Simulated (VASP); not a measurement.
Runs of VASP 6.6.1 on SiS2. The structure is trigonal, space group P-3m1 (No. 164). Conventional cell: a = 3.281 Å, b = 3.281 Å, c = 5.893 Å, α = 90.00°, β = 90.00°, γ = 120.00°. Si (site symmetry -3m) has 6 S at 2.31 Å within 3.0 Å. Within 3.0 Å of S (site symmetry 3m) lie 3 Si at 2.31 Å. 

```csv
level,potentials or basis,cutoff (eV),gap on the mesh (eV),pressure (GPa),largest force (eV/Å)
LDA,"VASP PAW LDA potentials, release 64 (Si, S)",500,1.26,(c),0.09
r2SCAN,"VASP PAW PBE potentials, release 64 (Si, S)",550,1.75,(a),0.09
PBE,"VASP PAW PBE potentials, release 64 (Si, S)",500,1.40,(b),0.11
PBEsol,"VASP PAW PBE potentials, release 64 (Si, S)",500,1.31,-0.3,0.03
```

Alike in all rows: task single point; no spin polarisation; cell as given; k mesh 6 × 6 × 2; smearing gaussian 0.01 eV.

Question: Fill in the values left out.

Answer: (a) 0.6; (b) 2.3; (c) -2.3.

Caveats: all runs use coarse meshes; the PAW data sets were made with another functional, which shifts forces and pressure a little (at least some runs); this functional lacks dispersion, which binds the layers, so the pressure and a relaxed spacing across them are unreliable (at least some runs).

A k mesh can miss the band edges.

Wall time of the runs with 3 atoms in the input: LDA single point, 14 s; PBE single point, 18 s; PBEsol single point, 18 s; r2SCAN single point, 2.5 min. They ran on one MPI rank of Intel Xeon 8259CL. Launch command: `mpirun -np 1 vasp_std > vasp.out`. This isn't a like-for-like benchmark. The hosts were shared with other jobs, which can slow a run.
